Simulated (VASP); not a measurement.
# CaSe (Fm-3m) in VASP: elastic constants with PBEsol

Aim: the elastic constants of CaSe with PBEsol.

Program: VASP 6.6.1. These are calculated values, not measurements. Logs are shortened: lines on timing, memory, paths and dates and some standing lists are left out, and cuts for length are marked.

## (1) The cell of the first run

It takes space group Fm-3m (No. 225, cubic). The conventional cell has a = 5.869 Å, b = 5.869 Å, c = 5.869 Å, α = 90.00°, β = 90.00°, γ = 90.00°. Within 3.9 Å of Ca (site symmetry m-3m) lie 6 Se at 2.93 Å. Within 3.9 Å of Se (site symmetry m-3m) lie 6 Ca at 2.93 Å.

## (2) Elastic constants, PBEsol

Contents of INCAR:

```
PREC     = Accurate       # precision mode
ENCUT    = 600            # plane-wave cutoff, eV
EDIFF    = 1E-8           # SCF threshold, eV
ISMEAR   = 0              # smearing method
SIGMA    = 0.01           # smearing width, eV
LREAL    = False          # projectors in reciprocal space
LASPH    = True           # aspherical terms in the spheres
NELM     = 100            # most SCF steps
ALGO     = Normal         # electronic algorithm
ISIF     = 3              # what is computed and relaxed
LWAVE    = False          # write WAVECAR
LCHARG   = False          # write CHGCAR
GGA      = PS             # functional
NBANDS   = 15             # bands
IBRION   = 6              # ionic algorithm
NFREE    = 2            
POTIM    = 0.015          # step
NSW      = 1              # ionic steps
```

Contents of KPOINTS:

```
regular mesh
0
Gamma
  8 8 8
```

Contents of POSCAR:

```
CaSe
1.0
    2.9344505834      2.9344505834      0.0000000000
   -2.9344505834      2.9344505834      0.0000000000
    0.0000000000      2.9344505834      2.9344505834
Ca Se
1 1
Direct
    0.0000000000      0.0000000000      0.0000000000
    0.5000000000      0.5000000000      0.0000000000
```

Potentials or basis: VASP PAW PBE potentials, release 64 (Ca_sv, Se).

On the command line:

```
$ cat potpaw_PBE.64/Ca_sv/POTCAR potpaw_PBE.64/Se/POTCAR > POTCAR
$ mpirun -np 1 vasp_std > vasp.out
```

OUTCAR:

```text
PREC = Accurate
   ENCUT = 600
   EDIFF = 1E-8
   ISMEAR = 0
   LREAL = False
   LASPH = True
   NELM = 100
   ISIF = 3
   GGA = PS
   IBRION = 6
   NFREE = 2
   POTIM = 0.015
   NSW = 1

 ion  position               nearest neighbor table
   1  0.000  0.000  0.000-   2 2.93   2 2.93   2 2.93   2 2.93   2 2.93   2 2.93
   2  0.500  0.500  0.000-   1 2.93   1 2.93   1 2.93   1 2.93   1 2.93   1 2.93

  LATTYP: Found a face centered cubic cell.
 ALAT       =     5.8689011668

  Lattice vectors:

 A1 = (   0.0000000000,   2.9344505834,   2.9344505834)
 A2 = (   2.9344505834,   0.0000000000,   2.9344505834)
 A3 = (   2.9344505834,   2.9344505834,   0.0000000000)

Analysis of symmetry for initial positions (statically):
=====================================================================
 Subroutine PRICEL returns:
 Original cell was already a primitive cell.

 Routine SETGRP: Setting up the symmetry group for a
 face centered cubic supercell.

 Subroutine GETGRP returns: Found 48 space group operations
 (whereof 48 operations were pure point group operations)
 out of a pool of 48 trial point group operations.

The static configuration has the point symmetry O_h .

Analysis of symmetry for dynamics (positions and initial velocities):
=====================================================================
 Subroutine PRICEL returns:
 Original cell was already a primitive cell.

 Routine SETGRP: Setting up the symmetry group for a
 face centered cubic supercell.

 Subroutine GETGRP returns: Found 48 space group operations
 (whereof 48 operations were pure point group operations)
 out of a pool of 48 trial point group operations.

The dynamic configuration has the point symmetry O_h .

 Subroutine INISYM returns: Found 48 space group operations
 (whereof 48 operations are pure point group operations),
 and found     1 'primitive' translations

----------------------------------------------------------------------------------------

                                     Primitive cell

  volume of cell :      50.5371

  direct lattice vectors                    reciprocal lattice vectors
     2.934450583  2.934450583  0.000000000     0.170389647  0.170389647 -0.170389647
    -2.934450583  2.934450583  0.000000000    -0.170389647  0.170389647 -0.170389647
     0.000000000  2.934450583  2.934450583     0.000000000  0.000000000  0.340779295

  length of vectors
     4.149939813  4.149939813  4.149939813     0.295123526  0.295123526  0.340779295

  position of ions in fractional coordinates (direct lattice)
     0.000000000  0.000000000  0.000000000
     0.500000000  0.500000000  0.000000000

  ion indices of the primitive-cell ions
   primitive index   ion index
                 1           1
                 2           2

----------------------------------------------------------------------------------------

 KPOINTS: regular mesh

Automatic generation of k-mesh.
 Grid dimensions read from file:
 generate k-points for:    8    8    8

 Generating k-lattice:

  Cartesian coordinates                     Fractional coordinates (reciprocal lattice)
     0.021298706  0.021298706 -0.021298706     0.125000000  0.000000000  0.000000000
    -0.021298706  0.021298706 -0.021298706     0.000000000  0.125000000  0.000000000
[... 115 lines left out ...]
  -------------------------------------------------------------------------------------
  Total        0.0674899      0.0674899      0.0674899     -0.0000000     -0.0000000      0.0000000
  in kB        2.1396319      2.1396319      2.1396319     -0.0000000     -0.0000000      0.0000000
  external PRESSURE =       2.1396319 kB  Pullay stress =       0.0000000 kB
[... 89 lines left out ...]
  FREE ENERGIE OF THE ION-ELECTRON SYSTEM (eV)
  ---------------------------------------------------
  free  energy   TOTEN  =       -10.0689220275 eV

  energy  without entropy=      -10.0689220275  energy(sigma->0) =      -10.06892203

[... ionic steps 4 to 14 ...]

--------------------------------------- Ionic step       15  -------------------------------------------

 number of electron      16.0000000 magnetization

------------------------ aborting loop because EDIFF is reached ----------------------------------------
[... 67 lines left out ...]
--------------------------------------- Ionic step       17  -------------------------------------------

 number of electron      16.0000000 magnetization

 Free energy of the ion-electron system (eV)
  ---------------------------------------------------
  ext. energy  EPLUGINS =         0.00000000
  ---------------------------------------------------
  free energy    TOTEN  =       -10.07410633 eV

  energy without entropy =      -10.07410633  energy(sigma->0) =      -10.07410633

 E-fermi :   2.6436     XC(G=0):  -9.4278

 val. band max:        2.5075926564   @ k =   0.0000   0.0000   0.0000
 cond. band min:       4.3745202805   @ k =   0.5000   0.5000   0.0000
 fundamental gap:      1.8669276240
 Fermi energy:         2.6435656566

 k-point     1 :       0.0000    0.0000    0.0000
  band No.  band energies     occupation
      1     -36.9623      2.00000
      2     -18.0420      2.00000
      3     -18.0419      2.00000
      4     -18.0419      2.00000
      5      -9.4008      2.00000
      6       2.5074      2.00000
      7       2.5076      2.00000
      8       2.5076      2.00000
      9       5.8176      0.00000
     10       6.1445      0.00000
     11       6.1450      0.00000
     12       6.1450      0.00000
     13       6.7700      0.00000
     14       6.7710      0.00000
[... 401 lines left out ...]
      2     -18.1503      2.00000
      3     -18.0799      2.00000
      4     -18.0613      2.00000
      5      -8.6657      2.00000
      6      -0.4483      2.00000
      7       0.7982      2.00000
      8       1.2071      2.00000
      9       6.9396      0.00000
     10       7.2425      0.00000
     11       8.2794      0.00000
     12       8.5687      0.00000
     13       8.9273      0.00000
     14       9.7878      0.00000
     15      11.2545      0.00000

 [... further k-points ...]

------------------------ aborting loop because EDIFF is reached ----------------------------------------

  FORCE on cell =-STRESS in cart. coord.  units (eV):
  Direction    XX          YY          ZZ          XY          YZ          ZX
  --------------------------------------------------------------------------------------
  -------------------------------------------------------------------------------------
  Total        0.0720929      0.0669731      0.0669731      0.0000000      0.0000000      0.0000000
  in kB        2.2855592      2.1232459      2.1232459      0.0000000      0.0000000      0.0000000
  external PRESSURE =       2.1773504 kB  Pullay stress =       0.0000000 kB
[... 17 lines left out ...]
  FREE ENERGIE OF THE ION-ELECTRON SYSTEM (eV)
  ---------------------------------------------------
  free  energy   TOTEN  =       -10.0741063336 eV

  energy  without entropy=      -10.0741063336  energy(sigma->0) =      -10.07410633

 INTERNAL STRAIN TENSORS FROM STRAINED CELLS
 ============================================

 INTERNAL STRAIN TENSOR FOR ION    1 for displacements in x,y,z  (eV/Angst):
          X           Y           Z          XY          YZ          ZX
  --------------------------------------------------------------------------------
  x    -0.00000    -0.00000    -0.00000     0.00000     0.00000    -0.00000
  y    -0.00000    -0.00000     0.00000    -0.00000    -0.00000     0.00000
  z     0.00000     0.00000     0.00000     0.00000    -0.00000     0.00000

 INTERNAL STRAIN TENSORS FROM DISPLACED ATOMS
 ============================================

 INTERNAL STRAIN TENSOR FOR ION    1 for displacements in x,y,z  (eV/Angst):
          X           Y           Z          XY          YZ          ZX
  --------------------------------------------------------------------------------
  x     0.00000     0.00000     0.00000     0.00000     0.00000     0.00000
  y     0.00000     0.00000     0.00000     0.00000     0.00000     0.00000
  z     0.00000     0.00000     0.00000     0.00000     0.00000     0.00000

 INTERNAL STRAIN TENSOR FOR ION    2 for displacements in x,y,z  (eV/Angst):
          X           Y           Z          XY          YZ          ZX
  --------------------------------------------------------------------------------
  x     0.00000     0.00000     0.00000     0.00000     0.00000     0.00000
  y     0.00000     0.00000     0.00000     0.00000     0.00000     0.00000
  z     0.00000     0.00000     0.00000     0.00000     0.00000     0.00000

 Eigenvectors and eigenvalues of the dynamical matrix
 ----------------------------------------------------

   1 f  =    5.495833 THz    34.531337 2PiTHz  183.321255 cm-1    22.728929 meV
             X         Y         Z           dx          dy          dz
      0.000000  0.000000  0.000000     0.000002    0.814446    0.000000
      0.000000  2.934451  0.000000    -0.000001   -0.580239    0.000000
[... 21 lines left out ...]
   6 f/i=    0.000030 THz     0.000187 2PiTHz    0.000994 cm-1     0.000123 meV
             X         Y         Z           dx          dy          dz
      0.000000  0.000000  0.000000    -0.000000    0.000000   -0.580239
      0.000000  2.934451  0.000000     0.000000    0.000000   -0.814446

--------------------------------------------------------------------------------------------------------

 ELASTIC MODULI CONTR FROM IONIC RELAXATION (kBar)
 Direction    XX          YY          ZZ          XY          YZ          ZX
 --------------------------------------------------------------------------------
 XX           0.0000      0.0000      0.0000      0.0000      0.0000      0.0000
 YY           0.0000      0.0000      0.0000      0.0000      0.0000      0.0000
 ZZ           0.0000      0.0000      0.0000      0.0000      0.0000      0.0000
 XY           0.0000      0.0000      0.0000      0.0000      0.0000      0.0000
 YZ           0.0000      0.0000      0.0000      0.0000      0.0000      0.0000
 ZX           0.0000      0.0000      0.0000      0.0000      0.0000      0.0000
 --------------------------------------------------------------------------------

 TOTAL ELASTIC MODULI (kBar)
 Direction    XX          YY          ZZ          XY          YZ          ZX
 --------------------------------------------------------------------------------
 XX        1205.2056    188.9071    188.9071      0.0000     -0.0000     -0.0000
 YY         188.9071   1205.2056    188.9071      0.0000      0.0000     -0.0000
 ZZ         188.9071    188.9071   1205.2056     -0.0000     -0.0000      0.0000
 XY           0.0000      0.0000     -0.0000    272.2552      0.0000      0.0000
 YZ          -0.0000      0.0000     -0.0000      0.0000    272.2552      0.0000
 ZX          -0.0000     -0.0000      0.0000      0.0000      0.0000    272.2552
 --------------------------------------------------------------------------------
```

It took 16 min on 1 thread of Intel Xeon Platinum 8259CL at 2.50GHz (Skylake/Cascade Lake), shared host; peak memory 0.38 GiB.

What came out:

| Item | Value |
| --- | --- |
| Elastic constants C11, C12, C44 | 121, 19, 27 GPa |
| Voigt bulk modulus | 53 GPa |
| Highest phonon frequency at Γ, LO-TO splitting left out | 183 cm⁻¹ |

Phonon frequencies in cm⁻¹ (negative: imaginary):
| q point | frequencies |
| --- | --- |
| (0.000, 0.000, 0.000) | 0 0 0 183 183 183 |

Elastic tensor in Voigt notation (GPa, in the Cartesian axes of the cell as first typed):
```
121  19  19   0   0   0
 19 121  19   0   0   0
 19  19 121   0   0   0
  0   0   0  27   0   0
  0   0   0   0  27   0
  0   0   0   0   0  27
```

Clamped-ion elastic tensor (GPa):
```
121  19  19   0   0   0
 19 121  19   0   0   0
 19  19 121   0   0   0
  0   0   0  27   0   0
  0   0   0   0  27   0
  0   0   0   0   0  27
```

Note on the elastic constants: the cell is under a pressure of 0.21 GPa, the mean of the first three numbers on OUTCAR's first "in kB" line. With IBRION = 6, VASP's tables follow a convention in which the nine constants of the upper-left block (C11, C12, …, C33) lack the cell's pressure, while stability, moduli and sound speeds follow from the slopes of stress against strain, which include it. So 0.21 GPa was added to those nine, and the others, such as C44, are unchanged. The table in the OUTCAR excerpt is as VASP printed it.

Caveat: the PAW data sets were made with another functional, which shifts forces and pressure a little.
